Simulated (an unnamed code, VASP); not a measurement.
# Tl: VASP beside the unnamed code

```
Tl
1.0
    -2.17881    2.17881    1.54042
     2.17881   -2.17881    1.54042
     2.17881    2.17881   -1.54042
Tl
1
Direct
  0.00000 0.00000 0.00000
```

Alike in both runs: task single point; functional PBE; dispersion D3(BJ); k mesh 20 × 20 × 20; occupations gaussian, width 0.15 eV; no spin polarisation.

```csv
,VASP,unnamed code
version,VASP 6.6.1,unnamed code
potentials or method,"VASP PAW PBE potentials, release 64 (Tl_d)","scalar-relativistic, plane waves, PAW"
plane-wave cutoff (eV),520,420
valence electrons in the cell,13,13
```

|  | VASP | unnamed code | unnamed code less VASP |
| --- | --- | --- | --- |
| gap on the k mesh at the Fermi level (eV) | none | none | - |
| pressure (GPa) | 1.8 | 1.8 | +0.06 |
| traceless stress, the component that is largest in VASP (GPa) | 3.92 | 3.92 | -0.003 |

A gap of «none» marks a metal or a gap that the smearing closes.

Neither program's run includes spin-orbit coupling.
